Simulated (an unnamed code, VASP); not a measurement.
# AlCo3 in VASP and in the unnamed code

Contents of INCAR:

```
ALGO = Normal ; EDIFF = 1E-6
ENCUT = 520 ; GGA = PS
ISIF = 2 ; ISMEAR = 0
ISPIN = 2 ; KPAR = 2
LASPH = T ; LCHARG = F
LMAXMIX = 4 ; LORBIT = 11
LREAL = F ; LWAVE = F
MAGMOM = 0 1.45 1.45 1.45 ; NBANDS = 27
NELM = 150 ; PREC = Accurate
SIGMA = 0.15
```

Contents of KPOINTS:

```
k-points
0
Gamma
  16 16 16
```

The input POSCAR:

```
AlCo3
1.0
    3.3212153996      0.0000000000      0.0000000000
    0.0000000000      3.3212153996      0.0000000000
    0.0000000000      0.0000000000      3.9854584795
Al Co
1 3
Direct
    0.0000000000      0.0000000000      0.0000000000
    0.5000000000      0.5000000000      0.0000000000
    0.5000000000      0.0000000000      0.5000000000
    0.0000000000      0.5000000000      0.5000000000
```

Input for the unnamed code:

```yaml
crystal:
  lattice:
    - [3.3212153996, 0.0, 0.0]
    - [0.0, 3.3212153996, 0.0]
    - [0.0, 0.0, 3.9854584795]
  atoms:
    - { symbol: Al, position: [0.0, 0.0, 0.0] }
    - { symbol: Co, position: [0.5, 0.5, 0.0], spin: 1.45 }
    - { symbol: Co, position: [0.5, 0.0, 0.5], spin: 1.45 }
    - { symbol: Co, position: [0.0, 0.5, 0.5], spin: 1.45 }
basis:
  ecutwfc: 420
kpoints:
  mp_grid: { grid: [16, 16, 16] }
hamiltonian:
  xc: pbesol
scf:
  occupations: { method: gaussian, width: 0.15 }
output:
  forces: true
  stress: true
  eigenvalues: true
  populations: true
magnetization:
  spin_polarized: true
```

Alike in both runs: task single point; functional PBEsol; k mesh 16 × 16 × 16; occupations gaussian, width 0.15 eV; collinear spin.

```csv
,VASP,unnamed code
version,VASP 6.6.1,unnamed code
potentials or method,"VASP PAW PBE potentials, release 64 (Al, Co)","scalar-relativistic, plane waves, PAW"
plane-wave cutoff (eV),520,420
valence electrons in the cell,30,54
```

The unnamed code gave:

* gap on the k mesh at the Fermi level (eV): none
* pressure (GPa): 1.4
* traceless stress, the component that is largest in VASP (GPa): -12.22
* net moment per atom (μB): 0.91
* size of the moment on the site where the two differ most (μB): 1.50

Problem. Which values does VASP return?

Solution. gap on the k mesh at the Fermi level (eV): none; pressure (GPa): 1.0; traceless stress, the component that is largest in VASP (GPa): -11.88; net moment per atom (μB): 0.90; size of the moment on the site where the two differ most (μB): 1.48.

VASP's potentials were made for PBE, not for PBEsol. Site moments also hang on the region over which each program counts them. A gap of «none» marks a metal or a gap that the smearing closes. VASP's potentials hold 30 valence electrons a cell and the unnamed code's 54, so a difference there can come from the potentials and not from the codes.

Time and hardware:

|  | VASP | unnamed code |
| --- | --- | --- |
| wall time | not given | 133 s |
| run on | 2 cores (one MPI rank each) | 1 thread |
| processor | AMD EPYC 9R45 (Zen 5) | Intel Xeon Platinum 8259CL (Skylake/Cascade Lake) |
| launch command | `mpirun -np 2 vasp_std > vasp.out` | `dft run input.yaml --threads 1 --pin off --max-ram 2560MiB --backend cpu --events-out ev --progress --plain --runs-dir out` |

Each time is that of a single run on a shared host, so it is rough. A run may also have computed things that aren't shown. The unnamed code was a development build.
